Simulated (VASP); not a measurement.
# Cr (Fm-3m) in VASP: notebook, part 2 of 3

VASP 6.6.1. The steps go on from the part before.

## 3. Single point, PBE, collinear spin, ferromagnetic start (11.64 Å³/atom)

This run uses another cell than the first one, of 11.64 Å³/atom.

INCAR reads:

```
SYSTEM = Cr
PREC     = Accurate       ! precision mode
ENCUT    = 520            ! plane-wave cutoff, eV
EDIFF    = 1E-7           ! SCF threshold, eV
ISMEAR   = -1             ! smearing method
SIGMA    = 0.05           ! smearing width, eV
LREAL    = .False.        ! projectors in reciprocal space
LASPH    = .True.         ! aspherical terms in the spheres
NELM     = 150            ! most SCF steps
ALGO     = Normal         ! electronic algorithm
ISIF     = 2              ! what is computed and relaxed
LWAVE    = .False.        ! write WAVECAR
LCHARG   = .False.        ! write CHGCAR
ISPIN    = 2              ! spin polarisation
MAGMOM   = 3              ! initial moments
LORBIT   = 11             ! projections on sites
LMAXMIX  = 4              ! l up to which the mixer works
GGA      = PE             ! functional
NBANDS   = 16             ! bands
```

KPOINTS reads:

```
regular mesh
0
Gamma
  20 20 20
  0 0 0
```

POSCAR reads:

```
Cr
1.0
    0.0000000000      1.7989413586      1.7989413586
    1.7989413586      0.0000000000      1.7989413586
    1.7989413586      1.7989413586      0.0000000000
Cr
1
Direct
    0.0000000000      0.0000000000      0.0000000000
```

Potentials or basis: VASP PAW PBE potentials, release 64 (Cr_pv).

Launch:

```console
cat potpaw_PBE.64/Cr_pv/POTCAR > POTCAR
mpirun -np 1 vasp_std > vasp.out
```

OUTCAR:

```text
SYSTEM = Cr
   PREC = Accurate
   ENCUT = 520
   EDIFF = 1E-7
   ISMEAR = -1
   LREAL = .False.
   LASPH = .True.
   NELM = 150
   ISIF = 2
   ISPIN = 2
   LORBIT = 11
   GGA = PE

 ion  position               nearest neighbor table
   1  0.000  0.000  0.000-

  LATTYP: Found a face centered cubic cell.
 ALAT       =     3.5978827172

  Lattice vectors:

 A1 = (   0.0000000000,   1.7989413586,   1.7989413586)
 A2 = (   1.7989413586,   0.0000000000,   1.7989413586)
 A3 = (   1.7989413586,   1.7989413586,   0.0000000000)

Analysis of symmetry for initial positions (statically):
=====================================================================
 Subroutine PRICEL returns:
 Original cell was already a primitive cell.

 Routine SETGRP: Setting up the symmetry group for a
 face centered cubic supercell.

 Subroutine GETGRP returns: Found 48 space group operations
 (whereof 48 operations were pure point group operations)
 out of a pool of 48 trial point group operations.

The static configuration has the point symmetry O_h .

Analysis of symmetry for dynamics (positions and initial velocities):
=====================================================================
 Subroutine PRICEL returns:
 Original cell was already a primitive cell.

 Routine SETGRP: Setting up the symmetry group for a
 face centered cubic supercell.

 Subroutine GETGRP returns: Found 48 space group operations
 (whereof 48 operations were pure point group operations)
 out of a pool of 48 trial point group operations.

The dynamic configuration has the point symmetry O_h .

Analysis of structural, dynamic, and magnetic symmetry:
=====================================================================
 Subroutine PRICEL returns:
 Original cell was already a primitive cell.

 Routine SETGRP: Setting up the symmetry group for a
 face centered cubic supercell.

 Subroutine GETGRP returns: Found 48 space group operations
 (whereof 48 operations were pure point group operations)
 out of a pool of 48 trial point group operations.

The overall configuration has the point symmetry O_h .

 Subroutine INISYM returns: Found 48 space group operations
 (whereof 48 operations are pure point group operations),
 and found     1 'primitive' translations

----------------------------------------------------------------------------------------

                                     Primitive cell

  volume of cell :      11.6434

  direct lattice vectors                    reciprocal lattice vectors
     0.000000000  1.798941359  1.798941359    -0.277941245  0.277941245  0.277941245
     1.798941359  0.000000000  1.798941359     0.277941245 -0.277941245  0.277941245
     1.798941359  1.798941359  0.000000000     0.277941245  0.277941245 -0.277941245

  length of vectors
     2.544087267  2.544087267  2.544087267     0.481408357  0.481408357  0.481408357

  position of ions in fractional coordinates (direct lattice)
     0.000000000  0.000000000  0.000000000

  ion indices of the primitive-cell ions
   primitive index   ion index
                 1           1

[... 55 lines left out ...]
   total plane-waves  NPLWV =   8000
   dimension x,y,z NGX =    20 NGY =   20 NGZ =   20
   dimension x,y,z NGXF=    40 NGYF=   40 NGZF=   40
   ions per type =               1
   NGX,Y,Z   is equivalent  to a cutoff of  13.07, 13.07, 13.07 a.u.
   NGXF,Y,Z  is equivalent  to a cutoff of  26.14, 26.14, 26.14 a.u.
 SYSTEM =  Cr
   PREC   = accura    normal or accurate (medium, high low for compatibility)
   ISTART =      0    job   : 0-new  1-cont  2-samecut
   ICHARG =      2    charge: 1-file 2-atom 10-const
   ISPIN  =      2    spin polarized calculation?
   LNONCOLLINEAR =      F non collinear calculations
   LSORBIT =      F    spin-orbit coupling
   LASPH  =      T    aspherical Exc in radial PAW
   ENCUT  =  520.0 eV  38.22 Ry    6.18 a.u.   4.73  4.73  4.73*2*pi/ulx,y,z
   NELM   =    150;   NELMIN=  2; NELMDL= -5     # of ELM steps
   EDIFF  = 0.1E-06   stopping-criterion for ELM
   LREAL  =      F    real-space projection
   EDIFFG = 0.1E-05   stopping-criterion for IOM
   NSW    =      0    number of steps for IOM
   IBRION =     -1    ionic relax: 0-MD 1-quasi-New 2-CG
   NFREE  =      0    steps in history (QN), initial steepest desc. (CG)
   ISIF   =      2    stress and relaxation
   ISYM   =      2    0-nonsym 1-usesym 2-fastsym
   POTIM  = 0.5000    time-step for ionic-motion
   TEBEG  =    0.0;   TEEND  =   0.0 temperature during run
   PSTRESS=    0.0 pullay stress
   NELECT =      12.0000    total number of electrons
   NUPDOWN=      -1.0000    fix difference up-down
   EMIN   =  10.00;   EMAX   =-10.00  energy-range for DOS
   EFERMI =   0.00;   METHOD = LEGACY
   ISMEAR =    -1;   SIGMA  =   0.05  broadening in eV -4-tet -1-fermi 0-gaus
   EFERMI_NEDOS =   21; number of points for ismear=-14 and -15
   IALGO  =     38    algorithm
   IMIX   =      4    mixing-type and parameters
     AMIX     =   0.40;   BMIX     =  1.00
     AMIX_MAG =   1.60;   BMIX_MAG =  1.00
  volume/ion in A,a.u.               =      11.64        78.57
  Fermi-wavevector in a.u.,A,eV,Ry     =   1.653642  3.124931 37.205578  2.734533
  Thomas-Fermi vector in A             =   2.742046
   LORBIT       =     11    0 simple, 1 ext, 2 COOP (PROOUT), +10 PAW based schemes
   GGA     = PE    functional components
   LHFCALC =     F    Hartree Fock is set to
   AEXX    =    0.0000 exact exchange contribution
   IVDW    =     0    specifies the selected vdW correction
   LEPSILON=     F    determine dielectric tensor
   LRPA    =     F    only Hartree local field effects (RPA)
 spin polarized calculation
  energy-cutoff  :      520.00
  volume of cell :       11.64
 maximum number of plane-waves:       332
   NGX =  9   NGY =  9   NGZ =  9

 number of electron      12.0000009 magnetization       0.0000353

 number of electron      12.0000009 magnetization      -0.0000201

 Free energy of the ion-electron system (eV)
  ---------------------------------------------------
  ext. energy  EPLUGINS =         0.00000000
  ---------------------------------------------------
  free energy    TOTEN  =        -9.12750217 eV

  energy without entropy =       -9.11297633  energy(sigma->0) =       -9.12023925

 E-fermi :  10.6061     XC(G=0): -13.6118

 val. band max:       10.5999336689   @ k =  -0.3500   0.4500   0.1000
 cond. band min:      10.6092915629   @ k =   0.4000   0.0000   0.0000
 fundamental gap:      0.0093578940
 Fermi energy:        10.6060939664

 spin component 1

 k-point     1 :       0.0000    0.0000    0.0000
  band No.  band energies     occupation
      1     -31.7223      1.00000
      2     -31.7223      1.00000
      3     -31.7223      1.00000
      4       3.0394      1.00000
      5      10.1672      0.99985
      6      10.1672      0.99985
[... 435 lines left out ...]
      5      10.0279      0.99999
      6      10.1845      0.99978
[... 8 lines left out ...]
     15      38.7241      0.00000
     16      39.6599      0.00000

 [... further k-points ...]

 spin component 2

 k-point     1 :       0.0000    0.0000    0.0000
  band No.  band energies     occupation
      1     -31.7223      1.00000
      2     -31.7223      1.00000
      3     -31.7223      1.00000
      4       3.0394      1.00000
      5      10.1672      0.99985
      6      10.1672      0.99985
[... 435 lines left out ...]
      5      10.0278      0.99999
      6      10.1845      0.99978
[... 8 lines left out ...]
     15      38.7241      0.00000
     16      39.6599      0.00000

 [... further k-points ...]

------------------------ aborting loop because EDIFF is reached ----------------------------------------

  FORCE on cell =-STRESS in cart. coord.  units (eV):
  Direction    XX          YY          ZZ          XY          YZ          ZX
  --------------------------------------------------------------------------------------
  -------------------------------------------------------------------------------------
  Total        0.3287019      0.3287019      0.3287019      0.0000000      0.0000000      0.0000000
  in kB       45.2305473     45.2305473     45.2305473      0.0000000      0.0000000      0.0000000
  external PRESSURE =      45.2305473 kB  Pullay stress =       0.0000000 kB

 VOLUME and BASIS-vectors are now :
 -----------------------------------------------------------------------------
  energy-cutoff  :      520.00
  volume of cell :       11.64
      direct lattice vectors                 reciprocal lattice vectors
     0.000000000  1.798941359  1.798941359    -0.277941245  0.277941245  0.277941245
     1.798941359  0.000000000  1.798941359     0.277941245 -0.277941245  0.277941245
     1.798941359  1.798941359  0.000000000     0.277941245  0.277941245 -0.277941245

 POSITION                                       TOTAL-FORCE (eV/Angst)
 -----------------------------------------------------------------------------------
      0.00000      0.00000      0.00000        -0.000000      0.000000     -0.000000
 -----------------------------------------------------------------------------------
    total drift:                                0.000000      0.000000      0.000000

  FREE ENERGIE OF THE ION-ELECTRON SYSTEM (eV)
  ---------------------------------------------------
  free  energy   TOTEN  =        -9.1275021710 eV

  energy  without entropy=       -9.1129763346  energy(sigma->0) =       -9.12023925

 total charge

# of ion       s       p       d       tot
------------------------------------------
    1        0.448   6.384   4.222  11.055

 magnetization (x)

# of ion       s       p       d       tot
------------------------------------------
    1        0.000  -0.000  -0.000  -0.000
```

It took 2 min on 1 thread of Intel Xeon Platinum 8259CL at 2.50GHz (Skylake/Cascade Lake), shared host; peak memory 0.18 GiB.

What came out:

```
Free energy                                           : -9.1275 eV
Pressure                                              : 4.5 GPa
Band gap on the k mesh                                : zero (filled and empty bands overlap)
Net moment                                            : 0.00 μB per cell
Valence electrons inside the program's atomic spheres : Cr 11.05
```

Caveat: the cell stands under pressure; the moments typed at the start vanished in this run.

## 4. Single point, PBE, collinear spin, ferromagnetic start

This run uses another cell than the first one, of 11.88 Å³/atom.

INCAR reads:

```
ALGO     = Normal         # electronic algorithm
EDIFF    = 1E-6           # SCF threshold, eV
ENCUT    = 520            # plane-wave cutoff, eV
GGA      = PE             # functional
ISIF     = 2              # what is computed and relaxed
ISMEAR   = -1             # smearing method
ISPIN    = 2              # spin polarisation
LASPH    = T              # aspherical terms in the spheres
LCHARG   = F              # write CHGCAR
LMAXMIX  = 4              # l up to which the mixer works
LORBIT   = 11             # projections on sites
LREAL    = F              # projectors in reciprocal space
LWAVE    = F              # write WAVECAR
MAGMOM   = 3              # initial moments
NBANDS   = 16             # bands
NELM     = 150            # most SCF steps
PREC     = Accurate       # precision mode
SIGMA    = 0.05           # smearing width, eV
```

KPOINTS reads:

```
k-points
0
Gamma
  20 20 20
```

POSCAR reads:

```
Cr
1.0
    0.0000000000      1.8110967365      1.8110967365
    1.8110967365      0.0000000000      1.8110967365
    1.8110967365      1.8110967365      0.0000000000
Cr
1
Direct
    0.0000000000      0.0000000000      0.0000000000
```

Launch:

```console
cat potpaw_PBE.64/Cr_pv/POTCAR > POTCAR
mpirun -np 1 vasp_std > vasp.out
```

Wall time 2 min (1 thread of Intel Xeon Platinum 8259CL at 2.50GHz (Skylake/Cascade Lake), shared host); peak memory 0.19 GiB.

The run converged. Its results:

```
Free energy                                           : -9.1306 eV
Pressure                                              : -0.5 GPa
Band gap on the k mesh                                : zero (filled and empty bands overlap)
Net moment                                            : 0.00 μB per cell
Valence electrons inside the program's atomic spheres : Cr 11.01
```

Levels at points of the mesh, in eV from the Fermi level:
Spin up:
| k point | band 3 | band 4 | band 5 | band 6 | band 7 | band 8 | band 9 | band 10 |
| --- | --- | --- | --- | --- | --- | --- | --- | --- |
| (0.00, 0.00, 0.00) | -42.37 | -7.50 | -0.42 | -0.42 | -0.42 | 1.33 | 1.33 | 7.53 |
| (0.50, 0.00, 0.00) | -42.47 | -3.90 | -0.54 | -0.54 | 0.83 | 2.53 | 2.53 | 7.52 |
| (0.50, 0.50, 0.00) | -42.66 | -4.10 | -3.26 | 2.50 | 2.84 | 2.84 | 3.71 | 7.52 |
Spin down:
```csv
k point,band 3,band 4,band 5,band 6,band 7,band 8,band 9,band 10
"(0.00, 0.00, 0.00)",-42.37,-7.50,-0.42,-0.42,-0.42,1.33,1.33,7.53
"(0.50, 0.00, 0.00)",-42.47,-3.90,-0.54,-0.54,0.83,2.53,2.53,7.52
"(0.50, 0.50, 0.00)",-42.66,-4.10,-3.26,2.50,2.84,2.84,3.71,7.52
```

Caveat: the moments typed at the start vanished in this run.

[end of part 2 of 3]
